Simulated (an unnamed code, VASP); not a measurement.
## Ta in VASP and in the unnamed code

The input INCAR:

```
SYSTEM = Ta
PREC = Accurate
ENCUT = 520
EDIFF = 1E-6
ISMEAR = -1
SIGMA = 0.1
LREAL = .FALSE.
LASPH = .TRUE.
NELM = 80
ALGO = Normal
ISIF = 2
LWAVE = .FALSE.
LCHARG = .FALSE.
GGA = CA
NBANDS = 12
```

KPOINTS

```
regular mesh
0
G
  13 13 13
  0 0 0
```

File POSCAR:

```
Ta
1.0
    2.6101912377      0.0000000000      0.0000000000
    0.0000000000      2.6101912377      0.0000000000
    0.0000000000      0.0000000000      2.6101912377
Ta
1
Direct
    0.0000000000      0.0000000000      0.0000000000
```

Input for the unnamed code:

```yaml
crystal:
  lattice:
    - [2.6101912377, 0.0, 0.0]
    - [0.0, 2.6101912377, 0.0]
    - [0.0, 0.0, 2.6101912377]
  atoms:
    - { symbol: Ta, position: [0.0, 0.0, 0.0] }
hamiltonian:
  xc: lda
  pseudopotentials:
    kind: paw
    paw:
      Ta: "pseudopotentials/Ta.paw"
basis:
  ecutwfc: 420
  fft_grid_basis: typed
kpoints:
  mp_grid: { grid: [13, 13, 13], shift: [0, 0, 0] }
magnetization:
  spin_polarized: false
scf:
  occupations: { method: fermi_dirac, width: 0.1 }
  lower_state_search: "off"
output:
  stress: true
  write_density: true
  write_potential: true
  elf: true
  volumetric_format: npy
```

Alike in both runs: task single point; functional LDA; k mesh 13 × 13 × 13; occupations fermi-dirac, width 0.1 eV; no spin polarisation.

|  | VASP | unnamed code |
| --- | --- | --- |
| version | VASP 6.6.1 | unnamed code |
| potentials or method | VASP PAW LDA potentials, release 64 (Ta_pv), cutoff 520 eV | plane waves (420 eV) with PAW, scalar-relativistic |
| valence electrons in the cell | 11 | 13 |

|  | VASP | unnamed code | unnamed code less VASP |
| --- | --- | --- | --- |
| pressure (GPa) | 16.8 | 15.9 | -0.96 |

LDA's correlation is that of Perdew and Zunger in VASP and of Perdew and Wang (1992) in the unnamed code. VASP's potentials hold 11 valence electrons a cell and the unnamed code's 13, so a difference there can come from the potentials and not from the codes.

Neither program's run includes spin-orbit coupling.
